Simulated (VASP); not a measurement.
# NiB4HO8 (a cell with a defect) in VASP: a series of runs

Runs on NiB4HO8 (a cell with a defect). Level: PBE. Tasks: single point.

Program: VASP 6.6.1. These are calculated values, not measurements. Logs are shortened: lines on timing, memory, paths and dates and some standing lists are left out, and cuts for length are marked.

### Step 1. The cell of the first run

The cell holds a defect, 14 atoms: a = 5.310 Å, b = 5.292 Å, c = 4.353 Å, α = 74.35°, β = 74.42°, γ = 61.68°.

### Step 2. Single point, PBE, collinear spin

INCAR reads:

```
SYSTEM = NiB4HO8
  PREC = Accurate
  ENCUT = 520
  EDIFF = 1E-7
  ISMEAR = -1
  SIGMA = 0.1
  LREAL = .False.
  LASPH = .True.
  NELM = 150
  ALGO = Normal
  ISIF = 2
  LWAVE = .False.
  LCHARG = .False.
  ISPIN = 2
  MAGMOM = 0.03 0.09 0.05 0.04 0.05 0.08 0 0 0 0 0 0 1.5 0
  LORBIT = 11
  LMAXMIX = 4
  GGA = PE
  NBANDS = 52
  NELECT = 72.0
```

KPOINTS reads:

```
Automatic mesh
0
Gamma
  4 4 4
  0 0 0.5
```

POSCAR reads:

```
NiB4HO8
1.0
    4.5566990000      2.7260380000      0.0045090000
    4.5465400000     -2.7090310000      0.0001470000
    1.3669470000     -0.0007630000     -4.1331750000
O B Ni H
8 4 1 1
Direct
    0.4445630000      0.8176350000      0.0429510000
    0.2293350000      0.5342940000      0.4851920000
    0.4738060000      0.2182490000      0.9751110000
    0.7932570000      0.4878330000      0.5357770000
    0.9721450000      0.7734500000      0.0060490000
    0.2741510000      0.0276320000      0.4540300000
    0.0531970000      0.2401040000      0.9746760000
    0.7710720000      0.9566100000      0.5648580000
    0.9307040000      0.7253960000      0.3527640000
    0.2911320000      0.0606340000      0.1155940000
    0.0681780000      0.2826090000      0.6785330000
    0.6975660000      0.9082160000      0.8922160000
    0.2963750000      0.6856770000      0.7787570000
    0.6223080000      0.3651670000      0.2250580000
```

Potentials or basis: VASP PAW PBE potentials, release 64 (O, B, Ni, H).

Started as:

```
> cat potpaw_PBE.64/O/POTCAR potpaw_PBE.64/B/POTCAR potpaw_PBE.64/Ni/POTCAR potpaw_PBE.64/H/POTCAR > POTCAR
> mpirun -np 1 vasp_std > vasp.out
```

OUTCAR:

```text
SYSTEM = NiB4HO8
   PREC = Accurate
   ENCUT = 520
   EDIFF = 1E-7
   ISMEAR = -1
   LREAL = .False.
   LASPH = .True.
   NELM = 150
   ISIF = 2
   ISPIN = 2
   LORBIT = 11
   GGA = PE
   NELECT = 72.0

 ion  position               nearest neighbor table
   1  0.445  0.818  0.043-  10 1.23  12 1.56  13 1.97
   2  0.229  0.534  0.485-   9 1.59  11 1.82  13 1.86
   3  0.474  0.218  0.975-  10 1.48  12 1.57  13 2.20
   4  0.793  0.488  0.536-  11 1.52   9 1.66  13 2.38
   5  0.972  0.773  0.006-   9 1.43  12 1.45  13 1.65
   6  0.274  0.028  0.454-  10 1.42  11 1.65  13 1.95
   7  0.053  0.240  0.975-  11 1.23  10 1.36
   8  0.771  0.957  0.565-  12 1.36   9 1.51
   9  0.931  0.725  0.353-   5 1.43   8 1.51   2 1.59   4 1.66
  10  0.291  0.061  0.116-   1 1.23   7 1.36   6 1.42   3 1.48  12 1.97
  11  0.068  0.283  0.679-   7 1.23   4 1.52   6 1.65   2 1.82
  12  0.698  0.908  0.892-   8 1.36   5 1.45   1 1.56   3 1.57  10 1.97
  13  0.296  0.686  0.779-   5 1.65   2 1.86   6 1.95   1 1.97   3 2.20   4 2.38
  14  0.622  0.365  0.225-

  LATTYP: Found a triclinic cell.
 ALAT       =     5.8932495619
 B/A-ratio  =     0.7387015797
 C/A-ratio  =     0.9222552325
 COS(alpha) =     0.0003503282
 COS(beta)  =     0.4642732711
 COS(gamma) =     0.4967232451

  Lattice vectors:

 A1 = (  -3.1897520000,  -2.7268010000,  -4.1376840000)
 A2 = (   1.3669470000,  -0.0007630000,  -4.1331750000)
 A3 = (  -0.0101590000,  -5.4350690000,  -0.0043620000)

Analysis of symmetry for initial positions (statically):
=====================================================================
 Subroutine PRICEL returns:
 Original cell was already a primitive cell.

 Routine SETGRP: Setting up the symmetry group for a
 triclinic supercell.

 Subroutine GETGRP returns: Found  1 space group operations
 (whereof  1 operations were pure point group operations)
 out of a pool of  2 trial point group operations.

The static configuration has the point symmetry C_1 .

Analysis of symmetry for dynamics (positions and initial velocities):
=====================================================================
 Subroutine PRICEL returns:
 Original cell was already a primitive cell.

 Routine SETGRP: Setting up the symmetry group for a
[... 203 lines left out ...]
      2     -17.1810      1.00000
      3     -16.7186      1.00000
      4     -15.1852      1.00000
      5     -14.4156      1.00000
      6     -14.1060      1.00000
[... 1213 lines left out ...]
     47      15.7439      0.00000
     48      16.2911      0.00000

 [... further k-points ...]

 spin component 2

 k-point     1 :      -0.0000   -0.0000    0.1250
  band No.  band energies     occupation
      1     -18.6497      1.00000
      2     -17.1008      1.00000
      3     -16.6851      1.00000
      4     -15.1288      1.00000
      5     -14.3222      1.00000
      6     -14.0035      1.00000
[... 1213 lines left out ...]
     47      15.8642      0.00000
     48      16.3634      0.00000

 [... further k-points ...]

 [bands above 48 left out]

------------------------ aborting loop because EDIFF is reached ----------------------------------------

  FORCE on cell =-STRESS in cart. coord.  units (eV):
  Direction    XX          YY          ZZ          XY          YZ          ZX
  --------------------------------------------------------------------------------------
  -------------------------------------------------------------------------------------
  Total       21.3670391     29.6121185     33.7412508     -0.3149685      2.0754178     -0.5711986
  in kB      334.7560705    463.9312155    528.6220741     -4.9345920     32.5154418     -8.9489333
  external PRESSURE =     442.4364534 kB  Pullay stress =       0.0000000 kB

 VOLUME and BASIS-vectors are now :
 -----------------------------------------------------------------------------
  energy-cutoff  :      520.00
  volume of cell :      102.26
      direct lattice vectors                 reciprocal lattice vectors
     4.556699000  2.726038000  0.004509000     0.109489206  0.183756617  0.036176967
     4.546540000 -2.709031000  0.000147000     0.110176533 -0.184225513  0.036472214
     1.366947000 -0.000763000 -4.133175000     0.000123363  0.000193913 -0.241903988

 POSITION                                       TOTAL-FORCE (eV/Angst)
 -----------------------------------------------------------------------------------
      5.80186     -1.00314     -0.17540        -3.262012     11.446350      4.306024
      4.13743     -0.82261     -2.00427        -2.937199     -0.460709      1.351137
      4.48419      0.69963     -4.02814         3.008373      2.275953     -0.351331
      6.56496      0.84049     -2.21081         1.878052      0.768968      0.938359
      7.95456      0.55480     -0.02050        -3.693791     -5.621063     -6.973557
      1.99549      0.67214     -1.87535         0.685833     -3.644694     -4.754853
      2.66638     -0.50618     -4.02823        -2.355237     -2.659077     -5.209692
      8.63494     -0.48995     -2.33104        -1.328110      0.927959      4.642909
      8.02119      0.57175     -1.45373        -0.243159      1.473456     -4.601941
      1.76029      0.62929     -0.47645         6.035742     -7.041278     -4.845886
      2.52308     -0.58026     -2.80415        -0.866908     -1.475332     10.426795
      8.52745     -0.55947     -3.68441         0.900277     -2.238834      1.254272
      5.53247     -1.05018     -3.21730         3.274113      6.714473      4.537680
      4.80356      0.70701     -0.92734        -1.095973     -0.466172     -0.719916
 -----------------------------------------------------------------------------------
    total drift:                               -0.000242     -0.000390      0.001288

  FREE ENERGIE OF THE ION-ELECTRON SYSTEM (eV)
  ---------------------------------------------------
  free  energy   TOTEN  =       -87.3601722199 eV

  energy  without entropy=      -87.3394085478  energy(sigma->0) =      -87.34979038

 total charge

# of ion       s       p       d       tot
------------------------------------------
    1        1.584   3.803   0.000   5.388
    2        1.571   3.500   0.000   5.071
    3        1.572   3.588   0.000   5.160
    4        1.563   3.519   0.000   5.082
    5        1.564   3.753   0.000   5.317
    6        1.559   3.637   0.000   5.197
    7        1.586   3.863   0.000   5.449
    8        1.558   3.694   0.000   5.251
    9        0.643   1.225   0.000   1.868
   10        0.813   1.795   0.000   2.608
   11        0.715   1.395   0.000   2.110
   12        0.680   1.384   0.000   2.065
   13        0.442   0.658   8.418   9.518
   14        0.263   0.008   0.000   0.271
--------------------------------------------------
tot         16.114  35.822   8.418  60.355

 magnetization (x)

# of ion       s       p       d       tot
------------------------------------------
    1        0.006   0.036   0.000   0.042
    2        0.008   0.080   0.000   0.088
    3        0.007   0.046   0.000   0.053
    4        0.004   0.035   0.000   0.039
    5        0.011   0.038   0.000   0.049
    6        0.007   0.087   0.000   0.093
    7       -0.000   0.001   0.000   0.001
    8        0.000   0.003   0.000   0.003
    9        0.002   0.004   0.000   0.005
   10        0.000   0.002   0.000   0.002
   11        0.000   0.000   0.000   0.001
   12        0.003   0.007   0.000   0.010
   13        0.003   0.031   1.451   1.486
   14        0.000  -0.000   0.000   0.000
--------------------------------------------------
tot          0.050   0.370   1.451   1.871
```

OSZICAR:

```text
N       E                     dE             d eps       ncg     rms          rms(c)
DAV:   1     0.670729522739E+03    0.67073E+03   -0.36515E+04  6656   0.147E+03
DAV:   2    -0.284974438011E+02   -0.69923E+03   -0.64891E+03  7232   0.401E+02
DAV:   3    -0.991130474427E+02   -0.70616E+02   -0.68760E+02  7964   0.138E+02
[... 20 lines left out ...]
DAV:  24    -0.873601717338E+02   -0.14647E-06   -0.47094E-07  5844   0.185E-03    0.768E-04
DAV:  25    -0.873601719835E+02   -0.24961E-06   -0.23083E-06  7068   0.379E-03    0.563E-04
DAV:  26    -0.873601721209E+02   -0.13747E-06   -0.17113E-06  7288   0.339E-03    0.408E-04
DAV:  27    -0.873601721999E+02   -0.78999E-07   -0.24321E-06  7016   0.394E-03    0.216E-04
DAV:  28    -0.873601722199E+02   -0.20009E-07   -0.18069E-07  5360   0.153E-03
   1 F= -.87360172E+02 E0= -.87349790E+02  d E =-.207637E-01  mag=     1.9601
```

Run time: 11 min. Hardware: 1 thread of Intel Xeon Platinum 8375C at 2.90GHz (Ice Lake), shared host; peak memory 0.42 GiB.

What came out:

```yaml
Free_energy: -87.3602 eV
Largest_force: 12.657 eV/Å
Net_moment: 1.96 μB per cell
Site_moments: O +0.04, +0.09, +0.05, +0.00; B +0.01, +0.00; Ni +1.49; H +0.00 μB
Valence_electrons_inside_the_program's_atomic_spheres: O 5.39, 5.07, 5.16, 5.08, 5.32, 5.20, 5.45, 5.25; B 1.87, 2.61, 2.11, 2.06; Ni 9.52; H 0.27
```

Forces in eV/Å, atoms in the order of the input:
```
O   -3.262 11.446  4.306
O   -2.937 -0.461  1.351
O    3.008  2.276 -0.351
O    1.878  0.769  0.938
O   -3.694 -5.621 -6.974
O    0.686 -3.645 -4.755
O   -2.355 -2.659 -5.210
O   -1.328  0.928  4.643
B   -0.243  1.473 -4.602
B    6.036 -7.041 -4.846
B   -0.867 -1.475 10.427
B    0.900 -2.239  1.254
Ni   3.274  6.714  4.538
H   -1.096 -0.466 -0.720
```

Caveat: the cell carries a net charge on a neutralising background, which shifts energy and pressure; the cell is charged against a uniform background, so pressure and absolute levels hang on convention.

[end of part 1 of 2]
